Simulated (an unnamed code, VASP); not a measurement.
# One calculation of Ba, two programs

The input INCAR:

```
PREC     = Accurate       # precision mode
ENCUT    = 520            # plane-wave cutoff, eV
EDIFF    = 1E-7           # SCF threshold, eV
ISMEAR   = 0              # smearing method
SIGMA    = 0.15           # smearing width, eV
LREAL    = F              # projectors in reciprocal space
LASPH    = T              # aspherical terms in the spheres
NELM     = 80             # most SCF steps
ALGO     = Fast           # electronic algorithm
ISIF     = 2              # what is computed and relaxed
LWAVE    = F              # write WAVECAR
LCHARG   = F              # write CHGCAR
GGA      = PE             # functional
NBANDS   = 11             # bands
```

KPOINTS

```
Automatic mesh
0
Gamma
  18 18 18
```

POSCAR

```
Ba
1.0
   -2.5038160952      2.5038160952      2.5100913235
    2.5038160952     -2.5038160952      2.5100913235
    2.5163665518      2.5163665518     -2.5100913235
Ba
1
Direct
    0.0000000000      0.0000000000      0.0000000000
```

Input for the unnamed code:

```yaml
crystal:
  lattice:
    - [-2.5038160952, 2.5038160952, 2.5100913235]
    - [2.5038160952, -2.5038160952, 2.5100913235]
    - [2.5163665518, 2.5163665518, -2.5100913235]
  atoms:
    - { symbol: Ba, position: [0.0, 0.0, 0.0] }
basis:
  ecutwfc: 420
kpoints:
  mp_grid: { grid: [18, 18, 18] }
hamiltonian:
  xc: pbe
scf:
  occupations: { method: gaussian, width: 0.15 }
output:
  forces: true
  stress: true
  eigenvalues: true
```

Change from the starting cell: strain +0.0050 x Voigt [0, 0, 0, 0, 0, 1], atoms carried along.

Alike in both runs: task single point; functional PBE; k mesh 18 × 18 × 18; occupations gaussian, width 0.15 eV; no spin polarisation.

|  | VASP | unnamed code |
| --- | --- | --- |
| version | VASP 6.6.1 | unnamed code |
| potentials or method | VASP PAW PBE potentials, release 64 (Ba_sv) | scalar-relativistic, plane waves, PAW |
| plane-wave cutoff (eV) | 520 | 420 |
| valence electrons in the cell | 10 | 10 |

|  | VASP | unnamed code | unnamed code less VASP |
| --- | --- | --- | --- |
| gap on the k mesh at the Fermi level (eV) | none | none | - |
| pressure (GPa) | 0.1 | 0.0 | -0.05 |
| traceless stress, the component that is largest in VASP (GPa) | -0.05 | -0.05 | 0.000 |

A gap of «none» marks a metal or a gap that the smearing closes.

Spin-orbit coupling is off throughout.
